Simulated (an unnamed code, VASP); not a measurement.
Al2Pt in VASP and in the unnamed code

INCAR

```
SYSTEM = Al2Pt
ALGO     = Normal         ! electronic algorithm
EDIFF    = 1E-6           ! SCF threshold, eV
ENCUT    = 570            ! plane-wave cutoff, eV
GGA      = PS             ! functional
GGA_COMPAT= .False.      
ISIF     = 2              ! what is computed and relaxed
ISMEAR   = -1             ! smearing method
LASPH    = .True.         ! aspherical terms in the spheres
LCHARG   = .False.        ! write CHGCAR
LMAXMIX  = 4              ! l up to which the mixer works
LORBIT   = 11             ! projections on sites
LORBMOM  = .True.       
LREAL    = .False.        ! projectors in reciprocal space
LSORBIT  = .True.         ! spin-orbit coupling
LWAVE    = .False.        ! write WAVECAR
MAGMOM   = 0 0 0 0 0 0 0 0 0 ! initial moments
NBANDS   = 37             ! bands
NELM     = 200            ! most SCF steps
PREC     = Accurate       ! precision mode
SIGMA    = 0.05           ! smearing width, eV
```

The input KPOINTS:

```
k-points
0
Gamma
  8 8 8
  0 0 0
```

File POSCAR:

```
Al2Pt
1.0
    0.0000000000      2.9550000000      2.9550000000
    2.9550000000      0.0000000000      2.9550000000
    2.9550000000      2.9550000000      0.0000000000
Pt Al
1 2
Direct
    0.0000000000      0.0000000000      0.0000000000
    0.7500000000      0.7500000000      0.7500000000
    0.2500000000      0.2500000000      0.2500000000
```

input.yaml

```yaml
crystal:
  lattice:
    - [0.0, 2.955, 2.955]
    - [2.955, 0.0, 2.955]
    - [2.955, 2.955, 0.0]
  atoms:
    - { symbol: Pt, position: [0.0, 0.0, 0.0] }
    - { symbol: Al, position: [0.75, 0.75, 0.75] }
    - { symbol: Al, position: [0.25, 0.25, 0.25] }
hamiltonian:
  xc: pbesol
  pseudopotentials: { kind: paw_fr }
magnetization:
  noncollinear: true
  spin_orbit: true
kpoints:
  mp_grid: { grid: [8, 8, 8] }
  band_path:
    path:
      - [[0.0, 0.0, 0.0], [0.5, 0.0, 0.5], [0.5, 0.25, 0.75], [0.375, 0.375, 0.75], [0.0, 0.0, 0.0], [0.5, 0.5, 0.5], [0.625, 0.25, 0.625], [0.5, 0.25, 0.75], [0.5, 0.5, 0.5], [0.375, 0.375, 0.75]]
      - [[0.625, 0.25, 0.625], [0.5, 0.0, 0.5]]
    npoints: 14
scf:
  occupations: { method: fermi_dirac, width: 0.05 }
  n_extra_bands: 7
output:
  forces: true
  stress: true
  eigenvalues: true
  fatbands: false
  write_density: true
  write_potential: true
  elf: true
  volumetric_format: npy
```

Alike in both runs: functional PBEsol; k mesh 8 × 8 × 8; occupations fermi-dirac, width 0.05 eV; non-collinear spin, spin-orbit coupling.

|  | VASP | unnamed code |
| --- | --- | --- |
| version | VASP 6.6.1 | unnamed code |
| potentials or method | VASP PAW PBE potentials, release 64 (Pt_sv_GW, Al) | unnamed-code PAW |
| plane-wave cutoff (eV) | 570 | 420 |
| valence electrons in the cell | 24 | 24 |
| task | single point | band structure |

VASP gave:

```
pressure (GPa) : -1.4
```

Task: What did the unnamed code give for the same quantities?

Result: Pressure (GPa): -1.5.

VASP's potentials were made for PBE, not for PBEsol.

Time and hardware:

- unnamed code: 17 s of wall time on 2 threads of an AMD EPYC 7R43 (Zen 3), started by `dft run input.yaml --threads 2 --pin off --max-ram 5632MiB --backend cpu --events-out ev --progress --plain --runs-dir out`.

Each run was timed once on a host shared with other jobs, which can slow it. A time includes anything else that the run computed. The unnamed code was a development build.
